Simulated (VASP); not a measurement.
# HfB2 (P6/mmm) in VASP: a series of runs

Runs on HfB2. Level: PBE. Tasks: single point.

Program: VASP 6.6.1. These are calculated values, not measurements. Logs are shortened: lines on timing, memory, paths and dates and some standing lists are left out, and cuts for length are marked.

### 1 The cell of the first run

The structure is hexagonal, space group P6/mmm (No. 191). Conventional cell: a = 3.143 Å, b = 3.143 Å, c = 3.473 Å, α = 90.00°, β = 90.00°, γ = 120.00°. Within 3.3 Å of Hf (site symmetry 6/mmm) lie 12 B at 2.51 Å and 6 Hf at 3.14 Å. B (site symmetry -6m2) has 3 B at 1.81 Å within 2.4 Å.

### 2 Single point, PBE

Contents of INCAR:

```
SYSTEM = HfB2
  ALGO = Normal
  EDIFF = 1E-6
  ENCUT = 500
  GGA = PE
  GGA_COMPAT = .FALSE.
  ISIF = 2
  ISMEAR = -1
  LASPH = .TRUE.
  LCHARG = .FALSE.
  LREAL = .FALSE.
  LWAVE = .FALSE.
  NBANDS = 15
  NELM = 120
  PREC = Accurate
  SIGMA = 0.1
```

Contents of KPOINTS:

```
k-points
0
G
  8 8 8
  0 0 0
```

Contents of POSCAR:

```
HfB2
1.0
    3.1433302003      0.0000000000      0.0000000000
   -1.5716651001      2.7222038059      0.0000000000
    0.0000000000      0.0000000000      3.4726475530
Hf B
1 2
Direct
    0.0000000000      0.0000000000      0.0000000000
    0.3333333333      0.6666666667      0.5000000000
    0.6666666667      0.3333333333      0.5000000000
```

Potentials or basis: VASP PAW PBE potentials, release 64 (Hf_pv, B).

Started as:

```sh
$ cat potpaw_PBE.64/Hf_pv/POTCAR potpaw_PBE.64/B/POTCAR > POTCAR
$ mpirun -np 1 vasp_std > vasp.out
```

OUTCAR:

```text
SYSTEM = HfB2
   EDIFF = 1E-6
   ENCUT = 500
   GGA = PE
   ISIF = 2
   ISMEAR = -1
   LASPH = .TRUE.
   LREAL = .FALSE.
   NELM = 120
   PREC = Accurate

 ion  position               nearest neighbor table
   1  0.000  0.000  0.000-   2 2.51   3 2.51   2 2.51   3 2.51   2 2.51   2 2.51   3 2.51   3 2.51
                             3 2.51   3 2.51   2 2.51   2 2.51
   2  0.333  0.667  0.500-   3 1.81   3 1.81   3 1.81   1 2.51   1 2.51   1 2.51   1 2.51   1 2.51
                             1 2.51
   3  0.667  0.333  0.500-   2 1.81   2 1.81   2 1.81   1 2.51   1 2.51   1 2.51   1 2.51   1 2.51
                             1 2.51

  LATTYP: Found a hexagonal cell.
 ALAT       =     3.1433302003
 C/A-ratio  =     1.1047670247

  Lattice vectors:

 A1 = (   3.1433302003,   0.0000000000,   0.0000000000)
 A2 = (  -1.5716651001,   2.7222038059,   0.0000000000)
 A3 = (   0.0000000000,   0.0000000000,   3.4726475530)

Analysis of symmetry for initial positions (statically):
=====================================================================
 Subroutine PRICEL returns:
 Original cell was already a primitive cell.

 Routine SETGRP: Setting up the symmetry group for a
 hexagonal supercell.

 Subroutine GETGRP returns: Found 24 space group operations
 (whereof 24 operations were pure point group operations)
 out of a pool of 24 trial point group operations.

The static configuration has the point symmetry D_6h.

Analysis of symmetry for dynamics (positions and initial velocities):
=====================================================================
 Subroutine PRICEL returns:
 Original cell was already a primitive cell.

 Routine SETGRP: Setting up the symmetry group for a
 hexagonal supercell.

 Subroutine GETGRP returns: Found 24 space group operations
 (whereof 24 operations were pure point group operations)
 out of a pool of 24 trial point group operations.

The dynamic configuration has the point symmetry D_6h.

 Subroutine INISYM returns: Found 24 space group operations
 (whereof 24 operations are pure point group operations),
 and found     1 'primitive' translations

----------------------------------------------------------------------------------------

                                     Primitive cell

  volume of cell :      29.7147

  direct lattice vectors                    reciprocal lattice vectors
     3.143330200  0.000000000  0.000000000     0.318133933  0.183674712  0.000000000
    -1.571665100  2.722203806  0.000000000     0.000000000  0.367349424  0.000000000
     0.000000000  0.000000000  3.472647553     0.000000000  0.000000000  0.287964726

  length of vectors
     3.143330200  3.143330200  3.472647553     0.367349424  0.367349424  0.287964726

  position of ions in fractional coordinates (direct lattice)
     0.000000000  0.000000000  0.000000000
     0.333333333  0.666666667  0.500000000
     0.666666667  0.333333333  0.500000000

  ion indices of the primitive-cell ions
   primitive index   ion index
                 1           1
                 2           2
                 3           3

----------------------------------------------------------------------------------------

 KPOINTS: k-points

Automatic generation of k-mesh.
 Grid dimensions read from file:
 generate k-points for:    8    8    8

 Generating k-lattice:

  Cartesian coordinates                     Fractional coordinates (reciprocal lattice)
     0.039766742  0.022959339  0.000000000     0.125000000  0.000000000  0.000000000
     0.000000000  0.045918678  0.000000000     0.000000000  0.125000000  0.000000000
     0.000000000  0.000000000  0.035995591     0.000000000  0.000000000  0.125000000

  Length of vectors
     0.045918678  0.045918678  0.035995591

  Shift w.r.t. Gamma in fractional coordinates (k-lattice)
     0.000000000  0.000000000  0.000000000

 Subroutine IBZKPT returns following result:
 ===========================================

 Found     50 irreducible k-points:

 Following reciprocal coordinates:
            Coordinates               Weight
  0.000000  0.000000  0.000000      1.000000
  0.125000  0.000000  0.000000      6.000000
  0.250000  0.000000  0.000000      6.000000
  0.375000  0.000000  0.000000      6.000000
  0.500000  0.000000  0.000000      3.000000
  0.125000  0.125000  0.000000      6.000000
[... 16 lines left out ...]
  0.250000  0.000000  0.250000     12.000000
  0.375000  0.000000  0.250000     12.000000
 [... further k-points ...]
   k-points           NKPTS =     50   k-points in BZ     NKDIM =     50   number of bands    NBANDS=     15
   number of dos      NEDOS =    301   number of ions     NIONS =      3
   total plane-waves  NPLWV =  16128
   dimension x,y,z NGX =    24 NGY =   24 NGZ =   28
   dimension x,y,z NGXF=    48 NGYF=   48 NGZF=   56
   ions per type =               1   2
   NGX,Y,Z   is equivalent  to a cutoff of  12.69, 12.69, 13.40 a.u.
   NGXF,Y,Z  is equivalent  to a cutoff of  25.39, 25.39, 26.81 a.u.
 SYSTEM =  HfB2
   PREC   = accura    normal or accurate (medium, high low for compatibility)
   ISTART =      0    job   : 0-new  1-cont  2-samecut
   ICHARG =      2    charge: 1-file 2-atom 10-const
   ISPIN  =      1    spin polarized calculation?
   LNONCOLLINEAR =      F non collinear calculations
   LSORBIT =      F    spin-orbit coupling
   LASPH  =      T    aspherical Exc in radial PAW
   ENCUT  =  500.0 eV  36.75 Ry    6.06 a.u.   5.73  5.73  6.33*2*pi/ulx,y,z
   NELM   =    120;   NELMIN=  2; NELMDL= -5     # of ELM steps
   EDIFF  = 0.1E-05   stopping-criterion for ELM
   LREAL  =      F    real-space projection
   EDIFFG = 0.1E-04   stopping-criterion for IOM
   NSW    =      0    number of steps for IOM
   IBRION =     -1    ionic relax: 0-MD 1-quasi-New 2-CG
   NFREE  =      0    steps in history (QN), initial steepest desc. (CG)
   ISIF   =      2    stress and relaxation
   ISYM   =      2    0-nonsym 1-usesym 2-fastsym
   POTIM  = 0.5000    time-step for ionic-motion
   TEBEG  =    0.0;   TEEND  =   0.0 temperature during run
   PSTRESS=    0.0 pullay stress
   NELECT =      16.0000    total number of electrons
   NUPDOWN=      -1.0000    fix difference up-down
   EMIN   =  10.00;   EMAX   =-10.00  energy-range for DOS
   EFERMI =   0.00;   METHOD = LEGACY
   ISMEAR =    -1;   SIGMA  =   0.10  broadening in eV -4-tet -1-fermi 0-gaus
   EFERMI_NEDOS =   21; number of points for ismear=-14 and -15
   IALGO  =     38    algorithm
   IMIX   =      4    mixing-type and parameters
     AMIX     =   0.40;   BMIX     =  1.00
     AMIX_MAG =   1.60;   BMIX_MAG =  1.00
  volume/ion in A,a.u.               =       9.90        66.84
  Fermi-wavevector in a.u.,A,eV,Ry     =   1.331857  2.516845 24.134612  1.773844
  Thomas-Fermi vector in A             =   2.460836
   LORBIT       =      0    0 simple, 1 ext, 2 COOP (PROOUT), +10 PAW based schemes
   GGA     = PE    functional components
   LHFCALC =     F    Hartree Fock is set to
   AEXX    =    0.0000 exact exchange contribution
   IVDW    =     0    specifies the selected vdW correction
   LEPSILON=     F    determine dielectric tensor
   LRPA    =     F    only Hartree local field effects (RPA)
 non-spin polarized calculation
  energy-cutoff  :      500.00
  volume of cell :       29.71
 maximum number of plane-waves:       769
 NGX is ok and might be reduce to    24
   NGX = 11   NGY = 11   NGZ = 13

 number of electron      15.9999998 magnetization

 Free energy of the ion-electron system (eV)
  ---------------------------------------------------
  ext. energy  EPLUGINS =         0.00000000
  ---------------------------------------------------
  free energy    TOTEN  =       -26.40001497 eV

  energy without entropy =      -26.39009536  energy(sigma->0) =      -26.39505516

 E-fermi :   7.6848     XC(G=0): -12.5970

 val. band max:        7.6630668302   @ k =   0.1250   0.1250   0.2500
 cond. band min:       7.8458947268   @ k =   0.0000   0.0000   0.2500
 fundamental gap:      0.1828278966
 Fermi energy:         7.6847774560

 k-point     1 :       0.0000    0.0000    0.0000
  band No.  band energies     occupation
      1     -22.9549      2.00000
      2     -22.4593      2.00000
      3     -22.4593      2.00000
      4      -6.0821      2.00000
      5       4.6846      2.00000
      6       4.7503      2.00000
      7       4.7503      2.00000
      8       4.9155      2.00000
      9      11.6971      0.00000
     10      11.6971      0.00000
     11      12.3621      0.00000
     12      12.3621      0.00000
     13      12.6155      0.00000
     14      12.6377      0.00000
     15      12.6377      0.00000

 k-point     2 :       0.1250    0.0000    0.0000
  band No.  band energies     occupation
      1     -22.9358      2.00000
      2     -22.5765      2.00000
      3     -22.4853      2.00000
      4      -5.7485      2.00000
      5       3.8647      2.00000
      6       4.6421      2.00000
      7       4.7247      2.00000
      8       4.9995      2.00000
      9      10.6201      0.00000
     10      11.4396      0.00000
     11      11.4726      0.00000
     12      12.0248      0.00000
     13      13.4655      0.00000
     14      14.0052      0.00000
     15      14.5410      0.00000

 k-point     3 :       0.2500    0.0000    0.0000
  band No.  band energies     occupation
      1     -22.8894      2.00000
      2     -22.8493      2.00000
      3     -22.5476      2.00000
      4      -4.8218      2.00000
      5       2.0742      2.00000
      6       4.1143      2.00000
      7       4.5709      2.00000
      8       5.4157      2.00000
      9       9.7610      0.00000
     10      10.9886      0.00000
     11      11.4127      0.00000
     12      11.6043      0.00000
     13      13.7313      0.00000
     14      15.3182      0.00000
     15      16.5987      0.00000

 k-point     4 :       0.3750    0.0000    0.0000
  band No.  band energies     occupation
      1     -23.1090      2.00000
      2     -22.8426      2.00000
      3     -22.6090      2.00000
      4      -3.4639      2.00000
      5       0.1524      2.00000
      6       3.7071      2.00000
      7       4.3357      2.00000
      8       5.0788      2.00000
      9      10.2467      0.00000
     10      10.5662      0.00000
     11      11.2081      0.00000
     12      12.6584      0.00000
     13      13.7244      0.00000
     14      17.4100      0.00000
     15      17.4132      0.00000
[... 307 lines left out ...]
 k-point    22 :       0.1250    0.0000    0.2500
  band No.  band energies     occupation
      1     -23.0751      2.00000
      2     -22.5637      2.00000
      3     -22.4742      2.00000
      4      -4.8805      2.00000
      5       1.7822      2.00000
      6       4.2555      2.00000
      7       4.9768      2.00000
      8       7.2094      1.98291
      9       9.1090      0.00000
     10       9.1140      0.00000
     11      11.2032      0.00000
     12      11.6543      0.00000
     13      14.1041      0.00000
     14      14.9408      0.00000
     15      16.0731      0.00000

 k-point    23 :       0.2500    0.0000    0.2500
  band No.  band energies     occupation
      1     -23.0216      2.00000
      2     -22.8313      2.00000
      3     -22.5350      2.00000
      4      -4.1439      2.00000
      5       1.7198      2.00000
      6       3.0347      2.00000
      7       4.1958      2.00000
      8       6.0424      2.00000
      9       9.1388      0.00000
     10      10.0328      0.00000
     11      12.9082      0.00000
     12      13.1219      0.00000
     13      13.4105      0.00000
     14      16.1225      0.00000
     15      17.0794      0.00000

 k-point    24 :       0.3750    0.0000    0.2500
  band No.  band energies     occupation
      1     -23.0883      2.00000
      2     -22.9657      2.00000
      3     -22.5950      2.00000
      4      -3.0901      2.00000
      5       0.0420      2.00000
      6       3.5702      2.00000
      7       3.7142      2.00000
      8       4.9999      2.00000
      9       9.2987      0.00000
     10      11.5055      0.00000
     11      12.8412      0.00000
     12      13.6312      0.00000
     13      14.7187      0.00000
     14      16.2757      0.00000
     15      19.3260      0.00000

 [... further k-points ...]

------------------------ aborting loop because EDIFF is reached ----------------------------------------

  FORCE on cell =-STRESS in cart. coord.  units (eV):
  Direction    XX          YY          ZZ          XY          YZ          ZX
  --------------------------------------------------------------------------------------
  -------------------------------------------------------------------------------------
  Total        0.1233108      0.1233108      0.2755563      0.0000000      0.0000000     -0.0000000
  in kB        6.6487577      6.6487577     14.8576319      0.0000000      0.0000000     -0.0000000
  external PRESSURE =       9.3850491 kB  Pullay stress =       0.0000000 kB

 VOLUME and BASIS-vectors are now :
 -----------------------------------------------------------------------------
  energy-cutoff  :      500.00
  volume of cell :       29.71
      direct lattice vectors                 reciprocal lattice vectors
     3.143330200  0.000000000  0.000000000     0.318133933  0.183674712  0.000000000
    -1.571665100  2.722203806  0.000000000     0.000000000  0.367349424  0.000000000
     0.000000000  0.000000000  3.472647553     0.000000000  0.000000000  0.287964726

 POSITION                                       TOTAL-FORCE (eV/Angst)
 -----------------------------------------------------------------------------------
      0.00000      0.00000      0.00000        -0.000000      0.000000      0.000000
     -0.00000      1.81480      1.73632         0.000000      0.000000      0.000000
      1.57167      0.90740      1.73632        -0.000000      0.000000      0.000000
 -----------------------------------------------------------------------------------
    total drift:                               -0.000000      0.000000     -0.000000

  FREE ENERGIE OF THE ION-ELECTRON SYSTEM (eV)
  ---------------------------------------------------
  free  energy   TOTEN  =       -26.4000149651 eV

  energy  without entropy=      -26.3900953550  energy(sigma->0) =      -26.39505516
```

Wall time 13 s (1 thread of Intel Xeon (Emerald Rapids), shared host); peak memory 0.15 GiB.

What came out:

```
Free energy            : -26.4000 eV
Pressure               : 0.9 GPa
Band gap on the k mesh : zero (bands 8 and 9 overlap by 0.57 eV)
```

Caveat: spin-orbit coupling is left out, which moves the levels of the heavy elements.

### 3 Single point, PBE

Contents of INCAR:

```
SYSTEM = HfB2
ALGO = Normal
EDIFF = 1E-6
ENCUT = 500
GGA = PE
GGA_COMPAT = .False.
ISIF = 2
ISMEAR = 0
LASPH = .True.
LCHARG = .False.
LREAL = .False.
LWAVE = .False.
NBANDS = 15
NELM = 120
PREC = Accurate
SIGMA = 0.05
```

Contents of KPOINTS:

```
k-points
0
Gamma
  8 8 8
  0 0 0
```

Contents of POSCAR:

```
HfB2
1.0
    3.1644815100      0.0000000000      0.0000000000
   -1.5822407550      2.7405213774      0.0000000000
    0.0000000000      0.0000000000      3.4263805287
Hf B
1 2
Direct
    0.0000000000      0.0000000000      0.0000000000
    0.3333333333      0.6666666667      0.5000000000
    0.6666666667      0.3333333333      0.5000000000
```

Potentials or basis: VASP PAW PBE potentials, release 64 (Hf_pv, B).

Started as:

```sh
$ cat potpaw_PBE.64/Hf_pv/POTCAR potpaw_PBE.64/B/POTCAR > POTCAR
$ mpirun -np 1 vasp_std > vasp.out
```

Wall time 16 s (1 thread of Intel Xeon (Emerald Rapids), shared host); peak memory 0.16 GiB.

It converged, with:

| Property | Result |
| --- | --- |
| Free energy | -26.3849 eV |
| Pressure | 0.6 GPa |
| Band gap on the k mesh | zero (bands 8 and 9 overlap by 0.34 eV) |

Stress tensor (GPa, compression positive):
```
-1.96  0.00  0.00
 0.00 -1.96  0.00
 0.00  0.00  5.69
```

Levels at points of the mesh, in eV from the Fermi level:
```tsv
k point	band 4	band 5	band 6	band 7	band 8	band 9	band 10	band 11	band 12	band 13
(0.00, 0.00, 0.00)	-13.76	-3.09	-3.09	-2.91	-2.60	4.00	4.00	4.62	4.80	4.80
(0.50, 0.00, 0.00)	-9.83	-9.10	-3.99	-3.51	-2.92	2.17	2.75	5.50	5.59	6.39
(0.00, 0.00, 0.50)	-11.26	-8.35	-1.32	-1.32	0.06	0.06	0.97	0.97	2.64	4.81
(0.50, 0.00, 0.50)	-10.38	-7.47	-5.10	-4.74	-2.73	3.87	4.48	6.11	7.45	7.50
```

Caveat: the stress differs along the axes, from -2 to 6 GPa; spin-orbit coupling is left out, which moves the levels of the heavy elements.

(Part 1 of 2 ends here.)

The gap in the log of VASP goes by the Fermi energy; the results here count the filled bands.